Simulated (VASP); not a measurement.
Crystal: Ba3TaGa3Si2O14.

```
Ba Ta Ga Si O
1.0
     8.51500    0.00000    0.00000
    -4.25750    7.37421    0.00000
     0.00000    0.00000    5.19200
Ba Ta Ga Si O
3 1 3 2 14
Cartesian
  3.6795 0.0000 0.0000
  -1.8398 3.1865 0.0000
  2.4177 4.1877 0.0000
  0.0000 0.0000 0.0000
  6.3454 0.0000 2.5960
  -3.1727 5.4953 2.5960
  1.0848 1.8789 2.5960
  0.0000 4.9161 2.5010
  4.2575 2.4581 2.6910
  0.0000 4.9161 4.1017
  4.2575 2.4581 1.0903
  2.7699 2.2064 3.3436
  5.2193 1.2956 3.3436
  4.7833 3.8722 3.3436
  0.5258 3.5020 1.8484
  -1.4876 5.1678 1.8484
  0.9618 6.0786 1.8484
  1.3931 0.7876 1.1666
  7.1364 0.8126 1.1666
  4.2430 5.7740 1.1666
  -0.0145 1.6002 4.0254
  -2.8644 6.5866 4.0254
  2.8789 6.5616 4.0254
```

| Item | Value |
| --- | --- |
| Program | VASP 6.6.1 |
| Task | relaxation of the atoms |
| Functional | PBE |
| Potentials or basis | VASP PAW PBE potentials, release 64 (Ba_sv, Ta_pv, Ga_d, Si, O) |
| Cutoff | 520 eV |
| k mesh | 3 × 3 × 4 |
| Occupations | fermi-dirac, width 0.02 eV |
| Spin | no spin polarisation |

At the start: pressure 6.1 GPa; volume 14.17 Å³/atom.

Question: How do energy, volume and symmetry change on relaxing?

Answer: Over 16 steps the energy falls by 2.7 meV/atom at a fixed cell; space group P321 (No. 150, to 0.1 Å) before and after.

The path:
```csv
step,energy change (eV),largest force (eV/Å),pressure (GPa)
1,0.0000,0.3861,6.07
2,-0.0303,0.4856,4.78
3,-0.0354,0.2757,5.12
4,-0.0432,0.4976,4.54
5,-0.0462,0.2974,4.75
6,-0.0501,0.2900,4.66
7,-0.0508,0.1615,4.68
8,-0.0547,0.0887,4.61
9,-0.0569,0.1396,4.50
10,-0.0597,0.0438,4.46
11,-0.0598,0.0699,4.46
12,-0.0608,0.0320,4.41
13,-0.0608,0.0392,4.40
14,-0.0609,0.0726,4.40
15,-0.0610,0.0239,4.41
16,-0.0611,0.0151,4.38
```

Final structure:
```
Ba Ta Ga Si O
1.0
     8.51500    0.00000    0.00000
    -4.25750    7.37421    0.00000
     0.00000    0.00000    5.19200
Ba Ta Ga Si O
3 1 3 2 14
Direct
  0.43334 0.00000 0.00000
  0.00000 0.43334 0.00000
  0.56666 0.56666 0.00000
  0.00000 0.00000 0.00000
  0.74617 0.00000 0.50000
  0.00000 0.74617 0.50000
  0.25383 0.25383 0.50000
  0.33333 0.66667 0.47863
  0.66667 0.33333 0.52137
  0.33333 0.66667 0.78757
  0.66667 0.33333 0.21243
  0.47319 0.29698 0.65045
  0.70302 0.17621 0.65045
  0.82379 0.52681 0.65045
  0.29698 0.47319 0.34955
  0.17621 0.70302 0.34955
  0.52681 0.82379 0.34955
  0.21864 0.10384 0.22599
  0.89616 0.11480 0.22599
  0.88520 0.78136 0.22599
  0.10384 0.21864 0.77401
  0.11480 0.89616 0.77401
  0.78136 0.88520 0.77401
```

The PBE relaxation behind this (23 atoms in its input) needed 12 min (wall time) on 4 MPI ranks of Intel Xeon 6975P-C (Granite Rapids). Command: `mpirun -np 4 vasp_std > vasp.out`. The host was shared with other jobs, which can slow a run.
